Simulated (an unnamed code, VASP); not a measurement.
# NaH: VASP beside the unnamed code

INCAR

```
PREC = Accurate
ENCUT = 500
EDIFF = 1E-6
ISMEAR = -1
SIGMA = 0.02
LREAL = False
LASPH = True
NELM = 120
ALGO = Normal
ISIF = 2
LWAVE = False
LCHARG = False
GGA = PE
NBANDS = 11
GGA_COMPAT = False
```

File KPOINTS:

```
Automatic mesh
0
Gamma
  8 8 8
```

File POSCAR:

```
NaH
1.0
    2.8485248179      0.0000000000      0.0000000000
    0.0000000000      2.8485248179      0.0000000000
    0.0000000000      0.0000000000      2.9323912064
Na H
1 1
Direct
    0.0000000000      0.0000000000      0.0000000000
    0.5000000000      0.5000000000      0.5000000000
```

Input for the unnamed code:

```yaml
crystal:
  lattice:
    - [2.8485248179, 0.0, 0.0]
    - [0.0, 2.8485248179, 0.0]
    - [0.0, 0.0, 2.9323912064]
  atoms:
    - { symbol: Na, position: [0.0, 0.0, 0.0] }
    - { symbol: H, position: [0.5, 0.5, 0.5] }
kpoints:
  mp_grid: { grid: [8, 8, 8] }
  band_path:
    path:
      - [0.0, 0.0, 0.0]
      - [0.0, 0.5, 0.0]
      - [0.5, 0.5, 0.0]
      - [0.5, 0.5, 0.5]
      - [0.0, 0.0, 0.5]
    npoints: 1
hamiltonian:
  xc: pbe
scf:
  occupations: { method: fermi_dirac, width: 0.02 }
  n_extra_bands: 4
output:
  forces: true
  stress: true
  eigenvalues: true
```

Change from the starting cell: biaxial_xy strain -2.9%.

Alike in both runs: task single point; functional PBE; k mesh 8 × 8 × 8; occupations fermi-dirac, width 0.02 eV; no spin polarisation.

|  | VASP | unnamed code |
| --- | --- | --- |
| version | VASP 6.6.1 | unnamed code |
| potentials or method | VASP PAW PBE potentials, release 64 (Na_pv, H) | plane waves, PAW |
| plane-wave cutoff (eV) | 500 | 420 |
| valence electrons in the cell | 8 | 10 |

VASP gave:

```
gap on the k mesh at the Fermi level (eV)                     : 0.84
pressure (GPa)                                                : 2.4
traceless stress, the component that is largest in VASP (GPa) : -2.45
```

Q: Estimate the unnamed code's values.

A: gap on the k mesh at the Fermi level (eV): 0.84; pressure (GPa): 2.6; traceless stress, the component that is largest in VASP (GPa): -2.44.

VASP's potentials hold 8 valence electrons a cell and the unnamed code's 10, so a difference there can come from the potentials and not from the codes.

Cost of the runs:

- unnamed code: 1.4 s of wall time on 4 threads (processor not recorded), started by `dft run input.yaml --threads 4 --pin off --max-ram 3686MiB --backend cpu --events-out ev --progress --plain --runs-dir out`.

Each run was timed once on a host shared with other jobs, which can slow it. A time includes anything else that the run computed. The unnamed code was a development build. These times show the scale of the cost.
